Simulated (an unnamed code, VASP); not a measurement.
## One calculation of Sr, two programs

The input INCAR:

```
  PREC = Accurate
  ENCUT = 600
  EDIFF = 1E-6
  ISMEAR = 0
  SIGMA = 0.1
  LREAL = False
  LASPH = True
  NELM = 60
  ALGO = Normal
  ISIF = 3
  LWAVE = False
  LCHARG = False
  GGA = PE
  IBRION = 2
  NSW = 90
  EDIFFG = -0.04
```

The input KPOINTS:

```
Automatic mesh
0
Gamma
  6 6 4
```

Contents of POSCAR:

```
Sr
1.0
    5.6246462753      0.0000000000      0.0000000000
   -2.8123231377      4.8710865618      0.0000000000
    0.0000000000      0.0000000000      6.3813494836
Sr
3
Direct
    0.2254000000      0.0000000000      0.3333333333
    0.0000000000      0.2254000000      0.6666666667
    0.7746000000      0.7746000000      0.0000000000
```

Input for the unnamed code:

```yaml
crystal:
  lattice:
    - [5.6246462753, 0.0, 0.0]
    - [-2.8123231377, 4.8710865618, 0.0]
    - [0.0, 0.0, 6.3813494836]
  atoms:
    - { symbol: Sr, position: [0.2254, 0.0, 0.3333333333] }
    - { symbol: Sr, position: [0.0, 0.2254, 0.6666666667] }
    - { symbol: Sr, position: [0.7746, 0.7746, 0.0] }
basis:
  ecutwfc: 420
kpoints:
  mp_grid: { grid: [6, 6, 4] }
hamiltonian:
  xc: pbe
scf:
  occupations: { method: gaussian, width: 0.1 }
  lower_state_search: "off"
output:
  forces: true
  stress: true
  eigenvalues: true
relax:
  adjacent_minimum: "off"
  f_tol: 0.04
  max_steps: 70
  cell: { stress_tol: 0.4 }
```

Alike in both runs: task relaxation of cell and atoms; functional PBE; k mesh 6 × 6 × 4; occupations gaussian, width 0.1 eV; no spin polarisation.

|  | VASP | unnamed code |
| --- | --- | --- |
| version | VASP 6.6.1 | unnamed code |
| potentials or method | VASP PAW PBE potentials, release 64 (Sr_sv) | scalar-relativistic, plane waves, PAW |
| plane-wave cutoff (eV) | 600 | 420 |
| valence electrons in the cell | 30 | 30 |

VASP gave:

| Property | Result |
| --- | --- |
| gap on the k mesh at the Fermi level, each at its own relaxed structure (eV) | none |
| relaxed volume (Å³/atom) | 54.62 |
| relaxed length of the cell vector where the two differ most in proportion (Å) | 10.287 |

Question: What did the unnamed code give for the same quantities?

Answer: gap on the k mesh at the Fermi level, each at its own relaxed structure (eV): none; relaxed volume (Å³/atom): 53.01; relaxed length of the cell vector where the two differ most in proportion (Å): 4.098.

A gap of «none» marks a metal or a gap that the smearing closes. One of these differences is far larger than is usual between the two programs; its cause wasn't traced.
